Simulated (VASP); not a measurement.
The system is SnSe2.

```xyz
3
Lattice="3.9087 0.0032 -0.0028 1.9517 3.3869 0.0260 1.8884 0.6905 7.6890" Properties=species:S:1:pos:R:3 pbc="T T T"
Sn    0.0000    0.0000    0.0000
Se    5.7941    2.9633    6.0949
Se    1.9547    1.1173    1.6173
```

| Quantity | Value |
| --- | --- |
| Program | VASP 6.6.1 |
| Task | relaxation of shape and atoms at fixed volume |
| Functional | PBE |
| Potentials or basis | VASP PAW PBE potentials, release 64 (Sn_d, Se) |
| Cutoff | 600 eV |
| k mesh | 8 × 8 × 4 |
| Occupations | gaussian, width 0.02 eV |
| Spin | no spin polarisation |

At the start: pressure -1.3 GPa; volume 33.89 Å³/atom.

Task: Where does the relaxation end?

Result: Over 7 steps the energy falls by 3.6 meV/atom; space group C2/m (No. 12, to 0.1 Å) before and after.

Step by step:
```
step  energy change (eV)  largest force (eV/Å)  pressure (GPa)  volume (Å³)
   1              0.0000                0.2219           -1.28       101.68
   2             -0.0040                0.1396           -1.01       101.68
   3             -0.0072                0.0066           -0.52       101.68
   4             -0.0097                0.0069           -0.33       101.68
   5             -0.0108                0.0219           -0.14       101.68
   6             -0.0108                0.0231           -0.13       101.68
   7             -0.0108                0.0029           -0.06       101.68
```

Final structure:
```
Sn Se
1.0
     3.87247    0.00315   -0.00289
     1.93358    3.35528    0.02561
     1.87083    0.68219    7.83375
Sn Se
1 2
Direct
  0.00000 0.00000 0.00000
  0.74226 0.71184 0.79618
  0.25774 0.28816 0.20382
```

The PBE cell relaxation behind this (3 atoms in its input) took 22 min (wall time) on one MPI rank of Intel Xeon 8259CL. The command was `mpirun -np 1 vasp_std > vasp.out`. The host was shared, so the time is rough.
